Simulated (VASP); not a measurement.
Runs of VASP 6.6.1 on AlFe. The structure is that of space group Pm-3m (No. 221), or close to it. The cells are those of the table. 

| task | level | U | cell | k mesh | gap on the mesh (eV) | pressure (GPa) | relaxed volume (Å³/atom) |
| --- | --- | --- | --- | --- | --- | --- | --- |
| single point | RPBE | - | a = 2.892 Å, 2 atoms | 9 × 9 × 9 | none | -0.2 | - |
| relaxation of cell and atoms | PBEsol+U | Fe d U = 6.0 eV | relaxed from a = 2.934 Å, 2 atoms | 6 × 6 × 6, shifted | none | 0.0 | (b) |
| single point | PBEsol+U | Fe d U = 6.0 eV | a = 2.856 Å, 2 atoms | 6 × 6 × 6, shifted | none | -3.1 | - |
| single point | PBEsol | - | a = 2.841 Å, 2 atoms | 6 × 6 × 6 | none | (a) | - |
| relaxation of cell and atoms | RPBE | - | relaxed from a = 2.934 Å, 2 atoms | 9 × 9 × 9 | none | 0.0 | 12.08 |
| relaxation of cell and atoms | PBEsol | - | relaxed from a = 2.934 Å, 2 atoms | 6 × 6 × 6 | none | -0.1 | 11.48 |

Alike in all rows: potentials or basis VASP PAW PBE potentials, release 64 (Al, Fe); no spin polarisation; cutoff (eV) 600; smearing fermi-dirac 0.1 eV.

Fill in the values left out.

(a) 0.1; (b) 11.43.

Caveats: some runs use coarse meshes; the PAW data sets were made with another functional, which shifts forces and pressure a little; the run has no spin polarisation; U without spin polarisation on a metal has little footing (at least some runs); the U is typed as a test and isn't derived for this compound (at least some runs).

A gap of «none» marks levels without a gap at the run's occupations.

Wall time of the runs with 2 atoms in the input: PBEsol+U single point, 5.9 s; PBEsol single point, 6.6 s; RPBE single point, 9.4 s; PBEsol+U cell relaxation, 13 s; PBEsol cell relaxation, 20 s; RPBE cell relaxation, 21 s. They ran on one MPI rank of AMD EPYC 7R43 (Zen 3). Launch command: `mpirun -np 1 vasp_std > vasp.out`. This isn't a like-for-like benchmark. The hosts were shared with other jobs.
